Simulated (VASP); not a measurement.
Input of a VASP 6.6.1 run:

File INCAR:

```
SYSTEM = Sc
  PREC = Accurate
  ENCUT = 500
  EDIFF = 1E-6
  ISMEAR = -1
  SIGMA = 0.1
  LREAL = .False.
  LASPH = .True.
  NELM = 120
  ALGO = Normal
  ISIF = 2
  LWAVE = .False.
  LCHARG = .False.
  GGA = PS
  NBANDS = 12
  GGA_COMPAT = .False.
```

KPOINTS

```
Automatic mesh
0
Gamma
  15 15 15
  0 0 0
```

The input POSCAR:

```
Sc
1.0
   -1.7603025073      1.7603025073      1.7603025073
    1.7603025073     -1.7603025073      1.7603025073
    1.7603025073      1.7603025073     -1.7603025073
Sc
1
Direct
    0.0000000000      0.0000000000      0.0000000000
```

Potentials or basis: VASP PAW PBE potentials, release 64 (Sc_sv).

Run with:

```bash
$ cat potpaw_PBE.64/Sc_sv/POTCAR > POTCAR
$ mpirun -np 1 vasp_std > vasp.out
```

Question: Estimate the band gap on the k mesh.

Answer: Zero (an odd number of electrons rules out a gap without spin polarisation).

Question: Estimate the pressure.

Answer: 5.9 GPa.

Caveat: the cell stands under pressure; the PAW data sets were made with another functional, which shifts forces and pressure a little.

Cost: the PBEsol single point behind this took 20 s of wall time on one MPI rank of Intel Xeon 8481C. The host was shared, so the time is rough.
